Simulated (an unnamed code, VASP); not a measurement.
Two plane-wave programs on CoSn3

```
CELL_PARAMETERS angstrom
4.63862 0.00000 0.00000
0.00000 4.63862 0.00000
0.00000 0.00000 4.63862
ATOMIC_POSITIONS crystal
Sn 0.00000 0.50000 0.50000
Sn 0.50000 0.00000 0.50000
Sn 0.50000 0.50000 0.00000
Co 0.00000 0.00000 0.00000
```

Alike in both runs: task single point; functional r2SCAN; k mesh 10 × 10 × 10; occupations gaussian, width 0.1 eV; collinear spin.

```csv
,VASP,unnamed code
version,VASP 6.6.1,unnamed code
potentials or method,"VASP PAW PBE potentials, release 64 (Sn_d, Co)","scalar-relativistic, plane waves, PAW"
plane-wave cutoff (eV),520,500
valence electrons in the cell,51,59
```

```tsv
	VASP	unnamed code	unnamed code less VASP
gap on the k mesh at the Fermi level (eV)	none	none	-
pressure (GPa)	-4.5	-4.4	+0.04
net moment per atom (μB)	0.53	0.53	+0.007
size of the moment on the site where the two differ most (μB)	2.16	2.22	+0.058
```

VASP's potentials were made for PBE, not for r2SCAN. Site moments also hang on the region over which each program counts them. A gap of «none» marks a metal or a gap that the smearing closes. The functional is the same, so the differences come from potentials, cutoffs and numerics. VASP's potentials hold 51 valence electrons a cell and the unnamed code's 59, so a difference there can come from the potentials and not from the codes. The unnamed code's warnings: stability check not made.

Run times:

- unnamed code: 207 s of wall time on 1 thread of an Intel Xeon at 2.5 GHz (Skylake/Cascade Lake), started by `dft run input.yaml --threads 1 --pin off --max-ram 2560MiB --backend cpu --events-out ev --progress --plain --runs-dir out`.

Each run was timed once on a shared host, so it is rough. A time includes anything else that the run computed. The unnamed code was a development build.
